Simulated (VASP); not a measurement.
A run of VASP 6.6.1:

The input INCAR:

```
SYSTEM = MgSe
ALGO     = Normal         ! electronic algorithm
EDIFF    = 1E-6           ! SCF threshold, eV
ENCUT    = 600            ! plane-wave cutoff, eV
GGA      = PE             ! functional
GGA_COMPAT= .FALSE.      
ISIF     = 2              ! what is computed and relaxed
ISMEAR   = 0              ! smearing method
LASPH    = .TRUE.         ! aspherical terms in the spheres
LCHARG   = .FALSE.        ! write CHGCAR
LREAL    = .FALSE.        ! projectors in reciprocal space
LWAVE    = .FALSE.        ! write WAVECAR
NBANDS   = 11             ! bands
NELM     = 120            ! most SCF steps
PREC     = Accurate       ! precision mode
SIGMA    = 0.01           ! smearing width, eV
```

The input KPOINTS:

```
k-points
0
G
  5 5 5
  0 0 0
```

The input POSCAR:

```
MgSe
1.0
   -0.0296892800      2.9540833600      2.9540833600
    2.9540833600     -0.0296892800      2.9540833600
    2.9540833600      2.9540833600     -0.0296892800
Mg Se
1 1
Direct
    0.0000000000      0.0000000000      0.0000000000
    0.2500000000      0.2500000000      0.2500000000
```

Potentials or basis: VASP PAW PBE potentials, release 64 (Mg, Se).

Command:

```sh
$ cat potpaw_PBE.64/Mg/POTCAR potpaw_PBE.64/Se/POTCAR > POTCAR
$ mpirun -np 1 vasp_std > vasp.out
```

Hardware: 1 thread of AMD EPYC 9R45 (Zen 5) (shared host).

Task: How long does it take, and how much memory?

Result: Wall time 18 s on 1 thread of AMD EPYC 9R45 (Zen 5), on a shared host, peak memory 0.17 GiB. Counts: scf iterations 13, k points 19.
